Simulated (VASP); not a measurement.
Set up this calculation in VASP 6.6.1, as the native input.

* Task: single point
* Functional: PBE
* Potentials or basis: VASP PAW PBE potentials, release 64 (Mg, Se)
* Cutoff: 600 eV
* k mesh: 7 × 7 × 4
* Occupations: fermi-dirac, width 0.01 eV
* Spin: no spin polarisation
* Dipole correction: no
* Further INCAR settings: ALGO = Normal; EDIFF = 1e-06; NBANDS = 16

The structure of MgSe lies in POSCAR:

```
MgSe
1.0
    4.3042621002      0.0000000000      0.0000000000
   -2.1521310501      3.7276003233      0.0000000000
    0.0000000000      0.0000000000      6.9504129063
Mg Se
2 2
Direct
    0.6666666667      0.3333333333      0.4983122400
    0.3333333333      0.6666666667      0.9983122400
    0.6666666667      0.3333333333      0.8766877600
    0.3333333333      0.6666666667      0.3766877600
```

This cell differs from its parent crystal: volume scaled by 1.06.

One way to write it, as run:

INCAR

```
SYSTEM = MgSe
  PREC = Accurate
  ENCUT = 600
  EDIFF = 1E-6
  ISMEAR = -1
  SIGMA = 0.01
  LREAL = .FALSE.
  LASPH = .TRUE.
  NELM = 120
  ALGO = Normal
  ISIF = 2
  LWAVE = .FALSE.
  LCHARG = .FALSE.
  GGA = PE
  NBANDS = 16
  GGA_COMPAT = .FALSE.
```

KPOINTS

```
Automatic mesh
0
G
  7 7 4
  0 0 0
```

Potentials or basis: VASP PAW PBE potentials, release 64 (Mg, Se).

Command:

```bash
$ cat potpaw_PBE.64/Mg/POTCAR potpaw_PBE.64/Se/POTCAR > POTCAR
$ mpirun -np 1 vasp_std > vasp.out
```

Results of the run:

```yaml
Pressure: -1.5 GPa
Largest_force: 0.005 eV/Å
Band_gap_on_the_k_mesh: 2.41 eV, direct
```

Run time: 52 s on 1 thread of AMD EPYC 7R43 64-Core Processor (Zen 3), on a shared host, peak memory 0.22 GiB.
